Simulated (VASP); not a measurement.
Write the native input for VASP 6.6.1 that does the following.

```
Task                   : single point
Functional             : PBE
Potentials or basis    : VASP PAW PBE potentials, release 64 (Al, N)
Cutoff                 : 520 eV
k mesh                 : 1 × 1 × 1, shifted
Occupations            : fermi-dirac, width 0.01 eV
Spin                   : no spin polarisation
Dipole correction      : no
Further INCAR settings : LREAL = Auto; ALGO = Normal; EDIFF = 1e-06; NBANDS = 85
```

The structure of Al17N15 (a cell with a defect) lies in POSCAR:

```
Al17N15
1.0
    6.2595139128      0.0000000578      0.0000000000
   -3.1297570064      5.4208980350      0.0000000000
    0.0000000000      0.0000000000     10.0348065929
Al N
17 15
Direct
    0.3375912447      0.1599328963      0.2539727141
    0.1610951835      0.3396746913      0.5015317141
    0.3312787409      0.1729089583      0.7490147806
    0.1698916645      0.3297006564      1.0075823466
    0.3386632971      0.6632877073      0.2588574502
    0.1652463703      0.8569742240      0.5041645467
    0.3249641260      0.6617908053      0.7569048595
    0.1899442676      0.8409173733      0.9888232870
    0.8369164437      0.1624066831      0.2580987469
    0.6509070576      0.3429076254      0.5020538106
    0.8395720988      0.1765454790      0.7566245138
    0.6586295330      0.3096091678      0.9886377744
    0.8641632082      0.6330167087      0.1801556351
    0.6360432663      0.8623467070      0.5326223733
    0.8002832399      0.7134312314      0.3886462213
    0.8309151270      0.6724924970      0.7508084760
    0.6683567052      0.8314890741      1.0035786075
    0.3274801963      0.1800212936      0.4409274058
    0.1724156025      0.3280488686      0.1963550530
    0.3307815608      0.1692810014      0.9356053386
    0.1653523770      0.3356738471      0.6916476557
    0.3198654600      0.6807755978      0.4481747296
    0.2075329533      0.8389313932      0.1720877271
    0.3371929525      0.6573587677      0.9428933042
    0.1678572711      0.8358378432      0.6981574864
    0.8198469400      0.1790923811      0.4474949693
    0.6586022790      0.2909193518      0.1720007485
    0.8417157716      0.1621775110      0.9430200857
    0.6690378560      0.3370261298      0.6972791911
    0.6840391833      0.8172948646      0.2010207111
    0.8377091392      0.6617675532      0.9518165248
    0.6600040231      0.8412950947      0.7132463382
```

One way to write it, as run:

INCAR

```
SYSTEM = Al17N15
PREC     = Accurate       ! precision mode
ENCUT    = 520            ! plane-wave cutoff, eV
EDIFF    = 1E-6           ! SCF threshold, eV
ISMEAR   = -1             ! smearing method
SIGMA    = 0.01           ! smearing width, eV
LREAL    = Auto         
LASPH    = .True.         ! aspherical terms in the spheres
NELM     = 120            ! most SCF steps
ALGO     = Normal         ! electronic algorithm
ISIF     = 2              ! what is computed and relaxed
LWAVE    = .False.        ! write WAVECAR
LCHARG   = .False.        ! write CHGCAR
GGA      = PE             ! functional
NBANDS   = 85             ! bands
GGA_COMPAT= .False.
```

KPOINTS

```
Automatic mesh
0
Gamma
  1 1 1
  0.25 0.25 0.25
```

Potentials or basis: VASP PAW PBE potentials, release 64 (Al, N).

Command:

```sh
$ cat potpaw_PBE.64/Al/POTCAR potpaw_PBE.64/N/POTCAR > POTCAR
$ mpirun -np 1 vasp_std > vasp.out
```

Results of the run:

* Pressure: 9.3 GPa
* Largest force: 0.482 eV/Å
* Band gap on the k mesh: 0.50 eV

Caveat: the k points lie up to 0.58 Å⁻¹ apart.

Run time: 5.9 min on 1 thread of Intel(R) Xeon(R) Processor (Emerald Rapids), on a shared host, peak memory 0.47 GiB.
